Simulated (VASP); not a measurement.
A run of VASP 6.6.1 is set up as follows.

Contents of INCAR:

```
SYSTEM = Hg2Ir
ALGO = Fast
EDIFF = 1E-7
ENCUT = 520
GGA = PE
ISIF = 2
ISMEAR = 0
LASPH = .TRUE.
LCHARG = .TRUE.
LELF = .TRUE.
LREAL = .FALSE.
LVHAR = .TRUE.
LWAVE = .FALSE.
NBANDS = 42
NELM = 100
PREC = Accurate
SIGMA = 0.1
```

Contents of KPOINTS:

```
k-points
0
G
  8 8 8
  0 0 0
```

POSCAR

```
Hg2Ir
1.0
    0.0000000000      3.9001961980      3.9001961980
    3.9001961980      0.0000000000      3.9001961980
    3.9001961980      3.9001961980      0.0000000000
Hg Ir
4 2
Direct
    0.1250000000      0.1250000000      0.1250000000
    0.6250000000      0.1250000000      0.1250000000
    0.1250000000      0.1250000000      0.6250000000
    0.1250000000      0.6250000000      0.1250000000
    0.5000000000      0.5000000000      0.5000000000
    0.7500000000      0.7500000000      0.7500000000
```

Potentials or basis: VASP PAW PBE potentials, release 64 (Hg, Ir).

The run is started by

```console
$ cat potpaw_PBE.64/Hg/POTCAR potpaw_PBE.64/Ir/POTCAR > POTCAR
$ mpirun -np 1 vasp_std > vasp.out
```

(1) What does it give for the pressure?

(2) Estimate the band gap on the k mesh.

## Answers

(1) 1.0 GPa.

(2) zero (bands 33 and 34 overlap by 1.75 eV).

Caveat: spin-orbit coupling is left out, which moves the levels of the heavy elements.

Run time: the PBE single point behind this (6 atoms in its input) took 3.4 min (wall time) on one MPI rank of Intel Xeon 8481C. The host was shared with other jobs.
